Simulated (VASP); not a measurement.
# MgS3 (P-6m2) in VASP: single point with PBE

Aim: the single point of MgS3 with PBE.

Everything below comes from runs of VASP 6.6.1. Logs are shortened: lines on timing, memory, paths and dates and some standing lists are left out, and cuts for length are marked.

### 1 The cell of the first run

Symmetry: P-6m2, No. 187, hexagonal system. The conventional cell has a = 4.375 Å, b = 4.375 Å, c = 5.151 Å, α = 90.00°, β = 90.00°, γ = 120.00°. Within 3.3 Å of Mg (site symmetry -6m2) lie 5 S at 2.53 to 2.58 Å. Within 3.3 Å of S (site symmetry -6m2) lie 5 S at 2.53 to 2.58 Å. S (site symmetry -6m2) has 3 S at 2.53 Å and 2 Mg at 2.58 Å within 3.3 Å. S (site symmetry -6m2) has 3 Mg at 2.53 Å and 2 S at 2.58 Å within 3.3 Å.

### 2 Single point, PBE

The input, POSCAR:

```
MgS3
1.0
    4.3747027773      0.0000000000      0.0000000000
   -2.1873513886      3.7886037391      0.0000000000
    0.0000000000      0.0000000000      5.1505258926
Mg S
1 3
Direct
    0.6666666667      0.3333333333      0.5000000000
    0.3333333333      0.6666666667      0.0000000000
    0.6666666667      0.3333333333      0.0000000000
    0.3333333333      0.6666666667      0.5000000000
```

The input, INCAR.step1:

```
  PREC = Accurate
  ENCUT = 520
  EDIFF = 1E-6
  ISMEAR = 0
  SIGMA = 0.1
  LREAL = F
  LASPH = T
  NELM = 120
  ALGO = Normal
  ISIF = 2
  LWAVE = F
  LCHARG = T
  GGA = PE
  NBANDS = 18
  GGA_COMPAT = F
  NEDOS = 2001
  LORBIT = 11
```

The input, KPOINTS.step1:

```
regular mesh
0
Gamma
  12 12 10
```

The input, INCAR.step2:

```
  PREC = Accurate
  ENCUT = 520
  EDIFF = 1E-6
  ISMEAR = -5
  SIGMA = 0.1
  LREAL = F
  LASPH = T
  NELM = 120
  ALGO = Normal
  ISIF = 2
  LWAVE = F
  LCHARG = F
  GGA = PE
  LORBIT = 11
  NBANDS = 18
  NEDOS = 2001
  ICHARG = 11
  GGA_COMPAT = F
```

The input, KPOINTS.step2:

```
regular mesh
0
Gamma
  18 18 15
```

Potentials or basis: VASP PAW PBE potentials, release 64 (Mg, S).

On the command line:

```console
$ cat potpaw_PBE.64/Mg/POTCAR potpaw_PBE.64/S/POTCAR > POTCAR
$ cp INCAR.step1 INCAR
$ cp KPOINTS.step1 KPOINTS
$ mpirun -np 1 vasp_std > vasp.out
$ cp INCAR.step2 INCAR
$ cp KPOINTS.step2 KPOINTS
$ mpirun -np 1 vasp_std > vasp.out
```

OUTCAR:

```text
PREC = Accurate
   ENCUT = 520
   EDIFF = 1E-6
   ISMEAR = -5
   LREAL = F
   LASPH = T
   NELM = 120
   ISIF = 2
   GGA = PE
   LORBIT = 11
   ICHARG = 11

 ion  position               nearest neighbor table
   1  0.667  0.333  0.500-   4 2.53   4 2.53   4 2.53   3 2.58   3 2.58
   2  0.333  0.667  0.000-   3 2.53   3 2.53   3 2.53   4 2.58   4 2.58
   3  0.667  0.333  0.000-   2 2.53   2 2.53   2 2.53   1 2.58   1 2.58
   4  0.333  0.667  0.500-   1 2.53   1 2.53   1 2.53   2 2.58   2 2.58

  LATTYP: Found a hexagonal cell.
 ALAT       =     4.3747027773
 C/A-ratio  =     1.1773430459

  Lattice vectors:

 A1 = (   4.3747027773,   0.0000000000,   0.0000000000)
 A2 = (  -2.1873513886,   3.7886037391,   0.0000000000)
 A3 = (   0.0000000000,   0.0000000000,   5.1505258926)

Analysis of symmetry for initial positions (statically):
=====================================================================
 Subroutine PRICEL returns:
 Original cell was already a primitive cell.

 Routine SETGRP: Setting up the symmetry group for a
 hexagonal supercell.

 Subroutine GETGRP returns: Found 12 space group operations
 (whereof 12 operations were pure point group operations)
 out of a pool of 24 trial point group operations.

The static configuration has the point symmetry D_3h.

Analysis of symmetry for dynamics (positions and initial velocities):
=====================================================================
 Subroutine PRICEL returns:
 Original cell was already a primitive cell.

 Routine SETGRP: Setting up the symmetry group for a
 hexagonal supercell.

 Subroutine GETGRP returns: Found 12 space group operations
 (whereof 12 operations were pure point group operations)
 out of a pool of 24 trial point group operations.

The dynamic configuration has the point symmetry D_3h.

 Subroutine INISYM returns: Found 12 space group operations
 (whereof 12 operations are pure point group operations),
 and found     1 'primitive' translations

----------------------------------------------------------------------------------------

                                     Primitive cell

  volume of cell :      85.3649

  direct lattice vectors                    reciprocal lattice vectors
     4.374702777  0.000000000  0.000000000     0.228586958  0.131974742  0.000000000
    -2.187351389  3.788603739  0.000000000     0.000000000  0.263949483  0.000000000
     0.000000000  0.000000000  5.150525893     0.000000000  0.000000000  0.194154931

  length of vectors
     4.374702777  4.374702777  5.150525893     0.263949483  0.263949483  0.194154931

  position of ions in fractional coordinates (direct lattice)
     0.666666667  0.333333333  0.500000000
     0.333333333  0.666666667  0.000000000
     0.666666667  0.333333333  0.000000000
     0.333333333  0.666666667  0.500000000

  ion indices of the primitive-cell ions
   primitive index   ion index
                 1           1
                 2           2
                 3           3
                 4           4

----------------------------------------------------------------------------------------

 KPOINTS: regular mesh

Automatic generation of k-mesh.
 Grid dimensions read from file:
 generate k-points for:   18   18   15

 Generating k-lattice:

  Cartesian coordinates                     Fractional coordinates (reciprocal lattice)
     0.012699275  0.007331930  0.000000000     0.055555556  0.000000000  0.000000000
     0.000000000  0.014663860  0.000000000     0.000000000  0.055555556  0.000000000
     0.000000000  0.000000000  0.012943662     0.000000000  0.000000000  0.066666667

  Length of vectors
     0.014663860  0.014663860  0.012943662

  Shift w.r.t. Gamma in fractional coordinates (k-lattice)
     0.000000000  0.000000000  0.000000000

 TETIRR: Found   4782 inequivalent tetrahedra from    29160

 Subroutine IBZKPT returns following result:
 ===========================================

 Found    296 irreducible k-points:

 Following reciprocal coordinates:
            Coordinates               Weight
  0.000000  0.000000  0.000000      1.000000
  0.055556 -0.000000  0.000000      6.000000
  0.111111 -0.000000  0.000000      6.000000
  0.166667  0.000000  0.000000      6.000000
  0.222222 -0.000000  0.000000      6.000000
  0.277778 -0.000000  0.000000      6.000000
[... 16 lines left out ...]
  0.333333  0.111111  0.000000     12.000000
  0.388889  0.111111  0.000000     12.000000
 [... further k-points ...]
   k-points           NKPTS =    296   k-points in BZ     NKDIM =    296   number of bands    NBANDS=     18
   number of dos      NEDOS =   2001   number of ions     NIONS =      4
   total plane-waves  NPLWV =  51840
   dimension x,y,z NGX =    36 NGY =   36 NGZ =   40
   dimension x,y,z NGXF=    72 NGYF=   72 NGZF=   80
   ions per type =               1   3
   NGX,Y,Z   is equivalent  to a cutoff of  13.68, 13.68, 12.91 a.u.
   NGXF,Y,Z  is equivalent  to a cutoff of  27.36, 27.36, 25.82 a.u.
 SYSTEM =  unknown system
   PREC   = accura    normal or accurate (medium, high low for compatibility)
   ISTART =      0    job   : 0-new  1-cont  2-samecut
   ICHARG =     11    charge: 1-file 2-atom 10-const
   ISPIN  =      1    spin polarized calculation?
   LNONCOLLINEAR =      F non collinear calculations
   LSORBIT =      F    spin-orbit coupling
   LASPH  =      T    aspherical Exc in radial PAW
   ENCUT  =  520.0 eV  38.22 Ry    6.18 a.u.   8.13  8.13  9.58*2*pi/ulx,y,z
   NELM   =    120;   NELMIN=  2; NELMDL=  0     # of ELM steps
   EDIFF  = 0.1E-05   stopping-criterion for ELM
   LREAL  =      F    real-space projection
   EDIFFG = 0.1E-04   stopping-criterion for IOM
   NSW    =      0    number of steps for IOM
   IBRION =     -1    ionic relax: 0-MD 1-quasi-New 2-CG
   NFREE  =      0    steps in history (QN), initial steepest desc. (CG)
   ISIF   =      2    stress and relaxation
   ISYM   =      2    0-nonsym 1-usesym 2-fastsym
   POTIM  = 0.5000    time-step for ionic-motion
   TEBEG  =    0.0;   TEEND  =   0.0 temperature during run
   PSTRESS=    0.0 pullay stress
   NELECT =      20.0000    total number of electrons
   NUPDOWN=      -1.0000    fix difference up-down
   EMIN   =  10.00;   EMAX   =-10.00  energy-range for DOS
   EFERMI =   0.00;   METHOD = LEGACY
   ISMEAR =    -5;   SIGMA  =   0.10  broadening in eV -4-tet -1-fermi 0-gaus
   EFERMI_NEDOS =   21; number of points for ismear=-14 and -15
   IALGO  =     38    algorithm
   IMIX   =      4    mixing-type and parameters
     AMIX     =   0.40;   BMIX     =  1.00
     AMIX_MAG =   1.60;   BMIX_MAG =  1.00
  volume/ion in A,a.u.               =      21.34       144.02
  Fermi-wavevector in a.u.,A,eV,Ry     =   1.009234  1.907175 13.858249  1.018553
  Thomas-Fermi vector in A             =   2.142149
   LORBIT       =     11    0 simple, 1 ext, 2 COOP (PROOUT), +10 PAW based schemes
   GGA     = PE    functional components
   LHFCALC =     F    Hartree Fock is set to
   AEXX    =    0.0000 exact exchange contribution
   IVDW    =     0    specifies the selected vdW correction
   LEPSILON=     F    determine dielectric tensor
   LRPA    =     F    only Hartree local field effects (RPA)
 non-spin polarized calculation
 Fermi weights with tetrahedron method with Bloechl corrections
  energy-cutoff  :      520.00
  volume of cell :       85.36
 maximum number of plane-waves:      2317
 NGX is ok and might be reduce to    36

 number of electron      19.9999999 magnetization

 Free energy of the ion-electron system (eV)
  ---------------------------------------------------
  ext. energy  EPLUGINS =         0.00000000
  ---------------------------------------------------
  free energy    TOTEN  =       -14.76832278 eV

  energy without entropy =      -14.76832278  energy(sigma->0) =      -14.76832278

 E-fermi :   3.9103     XC(G=0):  -8.9487

 val. band max:        3.9668992276   @ k =   0.3333   0.1111   0.3333
 cond. band min:       3.8819170670   @ k =   0.1111  -0.0000   0.4000
 fundamental gap:     -0.0849821606
 Fermi energy:         3.9103058866

 k-point     1 :       0.0000    0.0000    0.0000
  band No.  band energies     occupation
      1     -11.4459      2.00000
      2      -8.3412      2.00000
      3      -5.9897      2.00000
      4      -2.5880      2.00000
      5      -0.9988      2.00000
      6      -0.9987      2.00000
[... 10 lines left out ...]
     17      10.1183      0.00000
     18      10.4240      0.00000

 k-point     2 :       0.0556   -0.0000    0.0000
  band No.  band energies     occupation
      1     -11.4270      2.00000
      2      -8.3423      2.00000
      3      -6.0493      2.00000
      4      -2.5727      2.00000
      5      -1.0257      2.00000
      6      -0.9424      2.00000
[... 10 lines left out ...]
     17      10.1217      0.00000
     18      10.6291      0.00000

 k-point     3 :       0.1111   -0.0000    0.0000
  band No.  band energies     occupation
      1     -11.3709      2.00000
      2      -8.3479      2.00000
      3      -6.2131      2.00000
      4      -2.5275      2.00000
      5      -1.1002      2.00000
      6      -0.7946      2.00000
[... 412 lines left out ...]
 k-point    23 :       0.3333    0.1111    0.0000
  band No.  band energies     occupation
      1     -10.6326      2.00000
      2      -8.7948      2.00000
      3      -7.2289      2.00000
      4      -1.9979      2.00000
      5      -1.8415      2.00000
      6      -0.2360      2.00000
[... 10 lines left out ...]
     17      11.6772      0.00000
     18      12.4669      0.00000

 k-point    24 :       0.3889    0.1111    0.0000
  band No.  band energies     occupation
      1     -10.5057      2.00000
      2      -8.9254      2.00000
      3      -7.2784      2.00000
      4      -1.9250      2.00000
      5      -1.9033      2.00000
      6      -0.2853      2.00000
[... 10 lines left out ...]
     17      11.6994      0.00000
     18      12.7642      0.00000

 [... further k-points ...]

------------------------ aborting loop because EDIFF is reached ----------------------------------------

  FORCE on cell =-STRESS in cart. coord.  units (eV):
  Direction    XX          YY          ZZ          XY          YZ          ZX
  --------------------------------------------------------------------------------------
  -------------------------------------------------------------------------------------
  Total       -0.0411233     -0.0411233     -0.3624102     -0.0000000      0.0000000      0.0000000
  in kB       -0.7718252     -0.7718252     -6.8019223     -0.0000000      0.0000000      0.0000000
  external PRESSURE =      -2.7818575 kB  Pullay stress =       0.0000000 kB

 VOLUME and BASIS-vectors are now :
 -----------------------------------------------------------------------------
  energy-cutoff  :      520.00
  volume of cell :       85.36
      direct lattice vectors                 reciprocal lattice vectors
     4.374702777  0.000000000  0.000000000     0.228586958  0.131974742  0.000000000
    -2.187351389  3.788603739  0.000000000     0.000000000  0.263949483  0.000000000
     0.000000000  0.000000000  5.150525893     0.000000000  0.000000000  0.194154931

 POSITION                                       TOTAL-FORCE (eV/Angst)
 -----------------------------------------------------------------------------------
      2.18735      1.26287      2.57526         0.000000      0.000000      0.000000
     -0.00000      2.52574      0.00000         0.000000      0.000000      0.000000
      2.18735      1.26287      0.00000         0.000000      0.000000      0.000000
     -0.00000      2.52574      2.57526        -0.000000      0.000000      0.000000
 -----------------------------------------------------------------------------------
    total drift:                                0.000344     -0.000199      0.000000

  FREE ENERGIE OF THE ION-ELECTRON SYSTEM (eV)
  ---------------------------------------------------
  free  energy   TOTEN  =       -14.7683227842 eV

  energy  without entropy=      -14.7683227842  energy(sigma->0) =      -14.76832278

 total charge

# of ion       s       p       d       tot
------------------------------------------
    1        0.153   0.131   0.036   0.320
    2        1.434   2.062   0.000   3.496
    3        1.391   2.238   0.000   3.629
    4        1.348   2.334   0.000   3.682
--------------------------------------------------
tot          4.326   6.765   0.036  11.127
```

It took 10 min on 1 thread of Intel Xeon 8259CL, shared host; peak memory 0.5 GiB.

What came out:

```yaml
Valence_electrons_inside_the_program's_atomic_spheres: Mg 0.32; S 3.50, 3.63, 3.68
```

Levels at points of the mesh, in eV from the Fermi level:
| k point | band 8 | band 9 | band 10 | band 11 | band 12 | band 13 |
| --- | --- | --- | --- | --- | --- | --- |
| (0.00, 0.00, 0.00) | -2.21 | -2.14 | -0.19 | -0.19 | 1.90 | 3.32 |
| (0.50, 0.00, 0.00) | -2.91 | -2.37 | 0.74 | 2.05 | 3.35 | 3.38 |

Caveat: tetrahedron occupations give inexact forces and stress in metals.
